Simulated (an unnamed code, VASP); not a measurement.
## Ga4Bi3N: VASP beside the unnamed code

Contents of POSCAR:

```
Ga4Bi3N
1.0
    6.0204203915      0.0000000000      0.0000000000
    0.0000000000      6.0204203915      0.0000000000
    0.0000000000      0.0000000000      6.0204203915
N Ga Bi
1 4 3
Direct
    0.0000000000      0.0000000000      0.0000000000
    0.8004632307      0.8004632307      0.8004632307
    0.1995367693      0.1995367693      0.8004632307
    0.1995367693      0.8004632307      0.1995367693
    0.8004632307      0.1995367693      0.1995367693
    0.5000000000      0.5000000000      0.0000000000
    0.5000000000      0.0000000000      0.5000000000
    0.0000000000      0.5000000000      0.5000000000
```

Contents of INCAR.step1:

```
SYSTEM = Ga4Bi3N
PREC = Accurate ; ENCUT = 520
ISMEAR = -1 ; SIGMA = 0.02
LREAL = .FALSE. ; LASPH = .TRUE.
NELM = 60 ; NBANDS = 61
GGA = PE ; ALGO = Normal
EDIFF = 1E-4 ; LWAVE = .TRUE.
LCHARG = .FALSE.
```

INCAR.step2

```
SYSTEM = Ga4Bi3N
PREC = Accurate ; ENCUT = 520
EDIFF = 1E-7 ; ISMEAR = -1
SIGMA = 0.02 ; LREAL = .FALSE.
LASPH = .TRUE. ; NELM = 60
ALGO = Normal ; ISIF = 2
LWAVE = .FALSE. ; LCHARG = .TRUE.
METAGGA = R2SCAN ; LMIXTAU = .TRUE.
LELF = .TRUE. ; LVHAR = .TRUE.
NBANDS = 61 ; ISTART = 1
```

The input KPOINTS:

```
regular mesh
0
G
  4 4 4
  0 0 0
```

Input for the unnamed code:

```yaml
crystal:
  lattice:
    - [6.0204203915, 0.0, 0.0]
    - [0.0, 6.0204203915, 0.0]
    - [0.0, 0.0, 6.0204203915]
  atoms:
    - { symbol: "N", position: [0.0, 0.0, 0.0] }
    - { symbol: Ga, position: [0.8004632307, 0.8004632307, 0.8004632307] }
    - { symbol: Bi, position: [0.5, 0.5, 0.0] }
    - { symbol: Ga, position: [0.1995367693, 0.1995367693, 0.8004632307] }
    - { symbol: Bi, position: [0.5, 0.0, 0.5] }
    - { symbol: Ga, position: [0.1995367693, 0.8004632307, 0.1995367693] }
    - { symbol: Bi, position: [0.0, 0.5, 0.5] }
    - { symbol: Ga, position: [0.8004632307, 0.1995367693, 0.1995367693] }
kpoints:
  mp_grid: { grid: [4, 4, 4] }
hamiltonian:
  xc: r2scan
scf:
  occupations: { method: fermi_dirac, width: 0.02 }
  n_extra_bands: 6
output:
  forces: true
  stress: true
  eigenvalues: true
```

Alike in both runs: task single point; functional r2SCAN; k mesh 4 × 4 × 4; occupations fermi-dirac, width 0.02 eV; no spin polarisation.

|  | VASP | unnamed code |
| --- | --- | --- |
| version | VASP 6.6.1 | unnamed code |
| potentials or method | VASP PAW PBE potentials, release 64 (N, Ga_d, Bi_d) | plane waves, PAW |
| plane-wave cutoff (eV) | 520 | 500 |
| valence electrons in the cell | 102 | 102 |

The unnamed code gave:

* pressure (GPa): -2.8
* rms of the force components (eV/Å): 0.045

Task: What did VASP give for the same quantities?

Result: Pressure (GPa): -2.8; rms of the force components (eV/Å): 0.032.

VASP's potentials were made for PBE, not for r2SCAN. With one functional, cell and mesh, what is left measures potentials, basis and numerics.

Neither program's run includes spin-orbit coupling.

Cost of the runs:

|  | VASP | unnamed code |
| --- | --- | --- |
| wall time | not given | 13 s |
| run on | 1 core | 2 threads |
| processor | Intel Xeon 8259CL | Arm Neoverse V1 |
| launch command | `mpirun -np 1 vasp_std > vasp.out` | `dft run input.yaml --threads 2 --pin off --max-ram 3686MiB --backend cpu --events-out ev --progress --plain --runs-dir out` |

Each run was timed once on a host shared with other jobs, which can slow it. A time includes anything else that the run computed. The unnamed code was a development build.
